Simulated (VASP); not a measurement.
Crystal: Fe.

```
CELL_PARAMETERS angstrom
0.00000 2.37554 2.37554
2.37554 0.00000 2.37554
2.37554 2.37554 0.00000
ATOMIC_POSITIONS crystal
Fe 0.50000 0.50000 0.50000
Fe 0.75000 0.75000 0.75000
```

This isn't the form of Fe at room conditions, which is bcc.

| Property | Result |
| --- | --- |
| Program | VASP 6.6.1 |
| Task | relaxation of cell and atoms |
| Functional | PBE |
| Potentials or basis | VASP PAW PBE potentials, release 64 (Fe_sv) |
| Cutoff | 690 eV |
| k mesh | 6 × 6 × 6 |
| Occupations | gaussian, width 0.1 eV |
| Spin | no spin polarisation |

At the start: pressure 12.9 GPa; volume 13.41 Å³/atom.

Problem. How do energy, volume and symmetry change on relaxing?

Solution. Over 3 steps the energy falls by 35.1 meV/atom and the volume is 14.35 Å³/atom (+7.0 %); space group Fd-3m (No. 227, to 0.1 Å) before and after.

The path:
```csv
step,energy change (eV),largest force (eV/Å),pressure (GPa),volume (Å³)
1,0.0000,0.0000,12.90,26.81
2,0.0329,0.0000,-11.93,31.22
3,-0.0701,0.0000,-0.20,28.69
```

Final structure:
```yaml
crystal:
  lattice:
    - [0.00000, 2.42991, 2.42991]
    - [2.42991, 0.00000, 2.42991]
    - [2.42991, 2.42991, 0.00000]
  atoms:
    - { symbol: Fe, position: [0.50000, 0.50000, 0.50000] }
    - { symbol: Fe, position: [0.75000, 0.75000, 0.75000] }
```

Caveat: the k points lie up to 0.37 Å⁻¹ apart in the final cell, too coarse for converged energies and pressures of a metal; the run has no spin polarisation.

The PBE cell relaxation behind this (2 atoms in its input) took 49 s of wall time on one MPI rank of Intel Xeon Platinum 8488C (Sapphire Rapids). The command was `mpirun -np 1 vasp_std > vasp.out`. The host was shared with other jobs, which can slow a run.
